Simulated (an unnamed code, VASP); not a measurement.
# Two plane-wave programs on TiH

Contents of INCAR:

```
SYSTEM = TiH
ALGO     = Normal         ! electronic algorithm
EDIFF    = 1E-7           ! SCF threshold, eV
ENCUT    = 520            ! plane-wave cutoff, eV
GGA      = CA             ! functional
ISIF     = 2              ! what is computed and relaxed
ISMEAR   = 0              ! smearing method
LASPH    = .TRUE.         ! aspherical terms in the spheres
LCHARG   = .TRUE.         ! write CHGCAR
LELF     = .TRUE.         ! ELF
LREAL    = .FALSE.        ! projectors in reciprocal space
LVHAR    = .TRUE.       
LWAVE    = .FALSE.        ! write WAVECAR
NBANDS   = 14             ! bands
NELM     = 100            ! most SCF steps
PREC     = Accurate       ! precision mode
SIGMA    = 0.15           ! smearing width, eV
```

KPOINTS

```
k-points
0
G
  18 18 18
  0 0 0
```

POSCAR

```
TiH
1.0
    0.0000000000      2.0516219871      2.0516219871
    2.1474327339      0.0000000000      2.0516219871
    2.1474327339      2.0516219871      0.0000000000
Ti H
1 1
Direct
   -0.0007636598      0.0007636598      0.0007636598
    0.5362639904      0.4637360096      0.4637360096
```

Input for the unnamed code:

```yaml
crystal:
  lattice:
    - [0.0, 2.0516219871, 2.0516219871]
    - [2.1474327339, 0.0, 2.0516219871]
    - [2.1474327339, 2.0516219871, 0.0]
  atoms:
    - { symbol: Ti, position: [-0.0007636598, 0.0007636598, 0.0007636598] }
    - { symbol: H, position: [0.5362639904, 0.4637360096, 0.4637360096] }
basis:
  ecutwfc: 520.0
kpoints:
  mp_grid: { grid: [18, 18, 18] }
hamiltonian:
  xc: lda
scf:
  occupations: { method: gaussian, width: 0.15 }
output:
  forces: true
  stress: true
  eigenvalues: true
```

Change from the starting cell: mode 4 frozen in at -0.149 Å, normal strain along x +0.0467.

Alike in both runs: task single point; functional LDA; k mesh 18 × 18 × 18; occupations gaussian, width 0.15 eV; no spin polarisation.

|  | VASP | unnamed code |
| --- | --- | --- |
| version | VASP 6.6.1 | unnamed code |
| potentials or method | VASP PAW LDA potentials, release 64 (Ti_sv, H) | scalar-relativistic, plane waves, PAW |
| plane-wave cutoff (eV) | 520 | 520 |
| valence electrons in the cell | 13 | 13 |

The unnamed code gave:

| Quantity | Value |
| --- | --- |
| gap on the k mesh at the Fermi level (eV) | none |
| pressure (GPa) | -6.1 |
| traceless stress, the component that is largest in VASP (GPa) | 3.52 |
| rms of the force components (eV/Å) | 0.151 |

Task: Estimate VASP's values.

Result: gap on the k mesh at the Fermi level (eV): none; pressure (GPa): -5.9; traceless stress, the component that is largest in VASP (GPa): 3.52; rms of the force components (eV/Å): 0.153.

LDA's correlation is that of Perdew and Zunger in VASP and of Perdew and Wang (1992) in the unnamed code. Atom by atom the forces differ by 0.002 eV/Å (rms over components). A gap of «none» marks a metal or a gap that the smearing closes.

Time and hardware:

|  | unnamed code | VASP |
| --- | --- | --- |
| wall time | 4.6 s | not given |
| run on | 1 thread | 1 core |
| processor | AMD EPYC 9R45 (Zen 5) | Intel Xeon 8259CL |
| launch command | `dft run input.yaml --threads 1 --pin off --max-ram 2048MiB --backend cpu --events-out ev --progress --plain --runs-dir out` | `mpirun -np 1 vasp_std > vasp.out` |

Each time is that of a single run on a shared host, so it is rough. A time includes anything else that the run computed. The unnamed code was a development build.
